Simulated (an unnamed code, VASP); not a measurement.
# Two plane-wave programs on In3Se

```
In Se
1.0
     4.49171    0.00000    0.00000
     0.00000    4.49171    0.00000
     0.00000    0.00000    4.40277
In Se
3 1
Direct
  0.00000 0.50000 0.50000
  0.50000 0.00000 0.50000
  0.50000 0.50000 0.00000
  0.00000 0.00000 0.00000
```

Alike in both runs: task single point; functional PBEsol; dispersion D3(BJ); k mesh 10 × 10 × 10; occupations gaussian, width 0.15 eV; no spin polarisation.

|  | VASP | unnamed code |
| --- | --- | --- |
| version | VASP 6.6.1 | unnamed code |
| potentials or method | VASP PAW PBE potentials, release 64 (In_d, Se) | scalar-relativistic, plane waves, PAW |
| plane-wave cutoff (eV) | 520 | 420 |
| valence electrons in the cell | 45 | 55 |

|  | VASP | unnamed code | unnamed code less VASP |
| --- | --- | --- | --- |
| gap on the k mesh at the Fermi level (eV) | none | none | - |
| pressure (GPa) | 5.1 | 5.1 | -0.03 |

VASP's potentials were made for PBE, not for PBEsol, and the unnamed code warns of the same on its side. A gap of «none» marks a metal or a gap that the smearing closes. VASP's potentials hold 45 valence electrons a cell and the unnamed code's 55, so a difference there can come from the potentials and not from the codes.

Cost of the runs:

|  | VASP | unnamed code |
| --- | --- | --- |
| wall time | not given | 5.6 s |
| run on | 1 core | 2 threads |
| processor | Intel Xeon Platinum 8488C (Sapphire Rapids) | Intel Xeon 6975P-C (Granite Rapids) |
| launch command | `mpirun -np 1 vasp_std > vasp.out` | `dft run input.yaml --threads 2 --pin off --max-ram 4096MiB --backend cpu --events-out ev --progress --plain --runs-dir out` |

Each time is that of a single run on a host shared with other jobs, which can slow it. A time includes anything else that the run computed. The unnamed code was a development build. These times show the scale of the cost.
